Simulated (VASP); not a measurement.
# Si in VASP: a series of runs

Si is run at these levels: r2SCAN; tasks: single point.

Everything below comes from runs of VASP 6.6.1. Logs are shortened: lines on timing, memory, paths and dates and some standing lists are left out, and cuts for length are marked.

## Step 1: The cell of the first run

The structure is trigonal, space group R-3m (No. 166). The conventional cell has a = 3.840 Å, b = 3.840 Å, c = 9.477 Å, α = 90.00°, β = 90.00°, γ = 120.00°. Si (site symmetry 3m) has 4 Si at 2.36 Å within 3.1 Å.

## Step 2: Single point, r2SCAN (equal xy, yz and zx engineering shears of +0.5 %)

Contents of POSCAR:

```
Si
1.0
    0.0136104263      2.7288904681      2.7288904681
    2.7288904681      0.0136104263      2.7288904681
    2.7288904681      2.7288904681      0.0136104263
Si
2
Direct
    0.2496906692      0.2496906692      0.2496906692
    0.0003093308      0.0003093308      0.0003093308
```

Contents of INCAR.step1:

```
  PREC = Accurate
  ENCUT = 550
  ISMEAR = 0
  SIGMA = 0.01
  LREAL = False
  LASPH = True
  NELM = 120
  NBANDS = 11
  GGA = PE
  ALGO = Normal
  EDIFF = 1E-5
  LWAVE = True
  LCHARG = False
  GGA_COMPAT = False
```

Contents of INCAR.step2:

```
  PREC = Accurate
  ENCUT = 550
  EDIFF = 1E-6
  ISMEAR = 0
  SIGMA = 0.01
  LREAL = False
  LASPH = True
  NELM = 120
  ALGO = Normal
  ISIF = 2
  LWAVE = False
  LCHARG = False
  METAGGA = R2SCAN
  LMIXTAU = True
  NBANDS = 11
  ISTART = 1
  GGA_COMPAT = False
```

Contents of KPOINTS:

```
regular mesh
0
Gamma
  8 8 8
```

Potentials or basis: VASP PAW PBE potentials, release 64 (Si).

Launch:

```sh
$ cat potpaw_PBE.64/Si/POTCAR > POTCAR
$ cp INCAR.step1 INCAR
$ mpirun -np 1 vasp_std > vasp.out
$ cp INCAR.step2 INCAR
$ mpirun -np 1 vasp_std > vasp.out
```

OUTCAR:

```text
PREC = Accurate
   ENCUT = 550
   EDIFF = 1E-6
   ISMEAR = 0
   LREAL = False
   LASPH = True
   NELM = 120
   ISIF = 2
   METAGGA = R2SCAN
   ISTART = 1

 ion  position               nearest neighbor table
   1  0.250  0.250  0.250-   2 2.36   2 2.36   2 2.36   2 2.36
   2  0.000  0.000  0.000-   1 2.36   1 2.36   1 2.36   1 2.36

  LATTYP: Found a trigonal (rhomboedric) cell.
 ALAT       =     3.8592579102
 COS(alpha) =     0.5049812504

  Lattice vectors:

 A1 = (   0.0136104263,   2.7288904681,   2.7288904681)
 A2 = (   2.7288904681,   0.0136104263,   2.7288904681)
 A3 = (   2.7288904681,   2.7288904681,   0.0136104263)

Analysis of symmetry for initial positions (statically):
=====================================================================
 Subroutine PRICEL returns:
 Original cell was already a primitive cell.

 Routine SETGRP: Setting up the symmetry group for a
 trigonal (rhombohedral) supercell.

 Subroutine GETGRP returns: Found 12 space group operations
 (whereof  6 operations were pure point group operations)
 out of a pool of 12 trial point group operations.

The static configuration has the point symmetry C_3v.
 The point group associated with its full space group is D_3d.

Analysis of symmetry for dynamics (positions and initial velocities):
=====================================================================
 Subroutine PRICEL returns:
 Original cell was already a primitive cell.

 Routine SETGRP: Setting up the symmetry group for a
 trigonal (rhombohedral) supercell.

 Subroutine GETGRP returns: Found 12 space group operations
 (whereof  6 operations were pure point group operations)
 out of a pool of 12 trial point group operations.

The dynamic configuration has the point symmetry C_3v.
 The point group associated with its full space group is D_3d.

 Subroutine INISYM returns: Found 12 space group operations
 (whereof  6 operations are pure point group operations),
 and found     1 'primitive' translations

----------------------------------------------------------------------------------------

                                     Primitive cell

  volume of cell :      40.3392

  direct lattice vectors                    reciprocal lattice vectors
     0.013610426  2.728890468  2.728890468    -0.184601136  0.183685002  0.183685002
     2.728890468  0.013610426  2.728890468     0.183685002 -0.184601136  0.183685002
     2.728890468  2.728890468  0.013610426     0.183685002  0.183685002 -0.184601136

  length of vectors
     3.859257910  3.859257910  3.859257910     0.318681564  0.318681564  0.318681564

  position of ions in fractional coordinates (direct lattice)
     0.249690669  0.249690669  0.249690669
     0.000309331  0.000309331  0.000309331

  ion indices of the primitive-cell ions
   primitive index   ion index
                 1           1
                 2           2

----------------------------------------------------------------------------------------

 KPOINTS: regular mesh

Automatic generation of k-mesh.
 Grid dimensions read from file:
 generate k-points for:    8    8    8

 Generating k-lattice:

  Cartesian coordinates                     Fractional coordinates (reciprocal lattice)
    -0.023075142  0.022960625  0.022960625     0.125000000 -0.000000000 -0.000000000
     0.022960625 -0.023075142  0.022960625    -0.000000000  0.125000000 -0.000000000
     0.022960625  0.022960625 -0.023075142    -0.000000000 -0.000000000  0.125000000

  Length of vectors
     0.039835195  0.039835195  0.039835195

  Shift w.r.t. Gamma in fractional coordinates (k-lattice)
     0.000000000  0.000000000  0.000000000

 Subroutine IBZKPT returns following result:
 ===========================================

 Found     65 irreducible k-points:

 Following reciprocal coordinates:
            Coordinates               Weight
  0.000000  0.000000  0.000000      1.000000
  0.125000  0.000000 -0.000000      6.000000
  0.250000  0.000000 -0.000000      6.000000
  0.375000  0.000000  0.000000      6.000000
  0.500000  0.000000 -0.000000      3.000000
  0.125000  0.125000 -0.000000      6.000000
[... 16 lines left out ...]
  0.250000  0.125000  0.125000      6.000000
  0.375000  0.125000  0.125000      6.000000
 [... further k-points ...]
   k-points           NKPTS =     65   k-points in BZ     NKDIM =     65   number of bands    NBANDS=     11
   number of dos      NEDOS =    301   number of ions     NIONS =      2
   total plane-waves  NPLWV =  27000
   dimension x,y,z NGX =    30 NGY =   30 NGZ =   30
   dimension x,y,z NGXF=    60 NGYF=   60 NGZF=   60
   ions per type =               2
   NGX,Y,Z   is equivalent  to a cutoff of  12.92, 12.92, 12.92 a.u.
   NGXF,Y,Z  is equivalent  to a cutoff of  25.85, 25.85, 25.85 a.u.
 SYSTEM =  unknown system
   PREC   = accura    normal or accurate (medium, high low for compatibility)
   ISTART =      1    job   : 0-new  1-cont  2-samecut
   ICHARG =      0    charge: 1-file 2-atom 10-const
   ISPIN  =      1    spin polarized calculation?
   LNONCOLLINEAR =      F non collinear calculations
   LSORBIT =      F    spin-orbit coupling
   LASPH  =      T    aspherical Exc in radial PAW
   ENCUT  =  550.0 eV  40.42 Ry    6.36 a.u.   7.38  7.38  7.38*2*pi/ulx,y,z
   NELM   =    120;   NELMIN=  2; NELMDL=  0     # of ELM steps
   EDIFF  = 0.1E-05   stopping-criterion for ELM
   LREAL  =      F    real-space projection
   EDIFFG = 0.1E-04   stopping-criterion for IOM
   NSW    =      0    number of steps for IOM
   IBRION =     -1    ionic relax: 0-MD 1-quasi-New 2-CG
   NFREE  =      0    steps in history (QN), initial steepest desc. (CG)
   ISIF   =      2    stress and relaxation
   ISYM   =      2    0-nonsym 1-usesym 2-fastsym
   POTIM  = 0.5000    time-step for ionic-motion
   TEBEG  =    0.0;   TEEND  =   0.0 temperature during run
   PSTRESS=    0.0 pullay stress
   NELECT =       8.0000    total number of electrons
   NUPDOWN=      -1.0000    fix difference up-down
   EMIN   =  10.00;   EMAX   =-10.00  energy-range for DOS
   EFERMI =   0.00;   METHOD = LEGACY
   ISMEAR =     0;   SIGMA  =   0.01  broadening in eV -4-tet -1-fermi 0-gaus
   EFERMI_NEDOS =   21; number of points for ismear=-14 and -15
   IALGO  =     38    algorithm
   IMIX   =      4    mixing-type and parameters
     AMIX     =   0.40;   BMIX     =  1.00
     AMIX_MAG =   1.60;   BMIX_MAG =  1.00
  volume/ion in A,a.u.               =      20.17       136.11
  Fermi-wavevector in a.u.,A,eV,Ry     =   0.954690  1.804103 12.400805  0.911433
  Thomas-Fermi vector in A             =   2.083460
   LORBIT       =      0    0 simple, 1 ext, 2 COOP (PROOUT), +10 PAW based schemes
   METAGGA = R2SCAN    functional components
   LHFCALC =     F    Hartree Fock is set to
   AEXX    =    0.0000 exact exchange contribution
   IVDW    =     0    specifies the selected vdW correction
   LEPSILON=     F    determine dielectric tensor
   LRPA    =     F    only Hartree local field effects (RPA)
 non-spin polarized calculation
 Gauss-broadening in eV      SIGMA  =   0.01
  energy-cutoff  :      550.00
  volume of cell :       40.34
 maximum number of plane-waves:      1243
 NGX is ok and might be reduce to    30

 number of electron       8.0000001 magnetization

 Free energy of the ion-electron system (eV)
  ---------------------------------------------------
  ext. energy  EPLUGINS =         0.00000000
  ---------------------------------------------------
  free energy    TOTEN  =       -17.54618253 eV

  energy without entropy =      -17.54618253  energy(sigma->0) =      -17.54618253

 E-fermi :   5.7291     XC(G=0):  -9.8249

 val. band max:        5.6874024527   @ k =   0.0000   0.0000   0.0000
 cond. band min:       6.4881518463   @ k =   0.3750   0.3750  -0.0000
 fundamental gap:      0.8007493936
 Fermi energy:         5.7290813285

 k-point     1 :       0.0000    0.0000    0.0000
  band No.  band energies     occupation
      1      -6.8098      2.00000
      2       5.6167      2.00000
      3       5.6874      2.00000
      4       5.6874      2.00000
      5       8.3537      0.00000
      6       8.4478      0.00000
      7       8.4478      0.00000
      8       9.5690      0.00000
      9      13.7867      0.00000
     10      13.7867      0.00000
     11      14.3327      0.00000

 k-point     2 :       0.1250    0.0000   -0.0000
  band No.  band energies     occupation
      1      -6.5954      2.00000
      2       4.0507      2.00000
      3       5.3227      2.00000
      4       5.3789      2.00000
      5       8.4266      0.00000
      6       8.8235      0.00000
      7       8.8968      0.00000
      8      10.8959      0.00000
      9      13.2952      0.00000
     10      13.3177      0.00000
     11      15.1284      0.00000

 k-point     3 :       0.2500    0.0000   -0.0000
  band No.  band energies     occupation
      1      -5.9700      2.00000
      2       1.6242      2.00000
      3       4.8289      2.00000
      4       4.8736      2.00000
      5       7.9829      0.00000
      6       9.3816      0.00000
      7       9.4411      0.00000
      8      13.1340      0.00000
      9      13.2811      0.00000
     10      13.3189      0.00000
     11      15.3332      0.00000

 k-point     4 :       0.3750    0.0000    0.0000
  band No.  band energies     occupation
      1      -5.0318      2.00000
      2      -0.4921      2.00000
      3       4.4852      2.00000
      4       4.5205      2.00000
      5       7.6215      0.00000
      6       9.3356      0.00000
      7       9.3820      0.00000
      8      14.1261      0.00000
      9      14.7019      0.00000
     10      14.8133      0.00000
     11      16.0819      0.00000

 k-point     5 :       0.5000    0.0000   -0.0000
  band No.  band energies     occupation
      1      -4.3628      2.00000
      2      -1.5640      2.00000
      3       4.3675      2.00000
      4       4.3993      2.00000
      5       7.4928      0.00000
      6       9.2209      0.00000
      7       9.2662      0.00000
      8      13.9697      0.00000
      9      16.7622      0.00000
     10      16.8736      0.00000
     11      17.5665      0.00000
[... 211 lines left out ...]
 k-point    21 :       0.5000    0.5000   -0.0000
  band No.  band energies     occupation
      1      -2.4798      2.00000
      2      -2.4586      2.00000
      3       2.6393      2.00000
      4       2.7055      2.00000
      5       6.5597      0.00000
      6       6.6368      0.00000
      7      16.4580      0.00000
      8      16.4927      0.00000
      9      17.2566      0.00000
     10      17.2571      0.00000
     11      18.8711      0.00000

 k-point    22 :       0.1250    0.1250    0.1250
  band No.  band energies     occupation
      1      -6.5988      2.00000
      2       3.9705      2.00000
      3       5.3910      2.00000
      4       5.3910      2.00000
      5       8.4873      0.00000
      6       8.8853      0.00000
      7       8.8853      0.00000
      8      10.8205      0.00000
      9      13.3250      0.00000
     10      13.3250      0.00000
     11      15.0975      0.00000

 k-point    23 :       0.2500    0.1250    0.1250
  band No.  band energies     occupation
      1      -6.2480      2.00000
      2       2.8897      2.00000
      3       3.9709      2.00000
      4       5.3718      2.00000
      5       9.0385      0.00000
      6       9.0444      0.00000
      7       9.3112      0.00000
      8      11.6762      0.00000
      9      12.4185      0.00000
     10      14.1664      0.00000
     11      16.1322      0.00000

 k-point    24 :       0.3750    0.1250    0.1250
  band No.  band energies     occupation
      1      -5.5044      2.00000
      2       0.8962      2.00000
      3       3.2328      2.00000
      4       4.8563      2.00000
      5       8.7005      0.00000
      6       9.6196      0.00000
      7       9.8104      0.00000
      8      12.5112      0.00000
      9      12.5851      0.00000
     10      16.1511      0.00000
     11      16.2766      0.00000

 [... further k-points ...]

------------------------ aborting loop because EDIFF is reached ----------------------------------------

  FORCE on cell =-STRESS in cart. coord.  units (eV):
  Direction    XX          YY          ZZ          XY          YZ          ZX
  --------------------------------------------------------------------------------------
  -------------------------------------------------------------------------------------
  Total       -0.0567592     -0.0567592     -0.0567592     -0.1036493     -0.1036493     -0.1036493
  in kB       -2.2543401     -2.2543401     -2.2543401     -4.1167070     -4.1167070     -4.1167070
  external PRESSURE =      -2.2543401 kB  Pullay stress =       0.0000000 kB

 VOLUME and BASIS-vectors are now :
 -----------------------------------------------------------------------------
  energy-cutoff  :      550.00
  volume of cell :       40.34
      direct lattice vectors                 reciprocal lattice vectors
     0.013610426  2.728890468  2.728890468    -0.184601136  0.183685002  0.183685002
     2.728890468  0.013610426  2.728890468     0.183685002 -0.184601136  0.183685002
     2.728890468  2.728890468  0.013610426     0.183685002  0.183685002 -0.184601136

 POSITION                                       TOTAL-FORCE (eV/Angst)
 -----------------------------------------------------------------------------------
      1.36616      1.36616      1.36616         0.000445      0.000445      0.000445
      0.00169      0.00169      0.00169        -0.000445     -0.000445     -0.000445
 -----------------------------------------------------------------------------------
    total drift:                               -0.000000      0.000000      0.000000

  FREE ENERGIE OF THE ION-ELECTRON SYSTEM (eV)
  ---------------------------------------------------
  free  energy   TOTEN  =       -17.5461825320 eV

  energy  without entropy=      -17.5461825320  energy(sigma->0) =      -17.54618253
```

Run time: 1.9 min. Hardware: 1 thread of Intel Xeon 8481C, shared host; peak memory 0.18 GiB.

What came out:

```yaml
Free_energy: -17.5462 eV
Pressure: -0.2 GPa
Band_gap_on_the_k_mesh: 0.80 eV (least direct gap 2.67 eV)
```

Levels at points of the mesh, in eV from the valence-band top:
| k point | band 1 | band 2 | band 3 | band 4 | band 5 | band 6 | band 7 | band 8 | band 9 |
| --- | --- | --- | --- | --- | --- | --- | --- | --- | --- |
| (0.00, 0.00, 0.00) | -12.50 | -0.07 | 0.00 | 0.00 | 2.67 | 2.76 | 2.76 | 3.88 | 8.10 |
| (0.50, 0.00, 0.00) | -10.05 | -7.25 | -1.32 | -1.29 | 1.81 | 3.53 | 3.58 | 8.28 | 11.07 |
| (0.50, 0.50, 0.00) | -8.17 | -8.15 | -3.05 | -2.98 | 0.87 | 0.95 | 10.77 | 10.81 | 11.57 |
| (0.50, 0.50, 0.50) | -10.10 | -7.27 | -1.25 | -1.25 | 1.92 | 3.60 | 3.60 | 8.36 | 11.08 |

Caveat: the cell differs from its parent crystal (equal xy, yz and zx engineering shears of +0.5 %); the PAW data sets were made with another functional, which shifts forces and pressure a little. A k mesh can miss the band edges.

(Continued in part 2 of 2.)
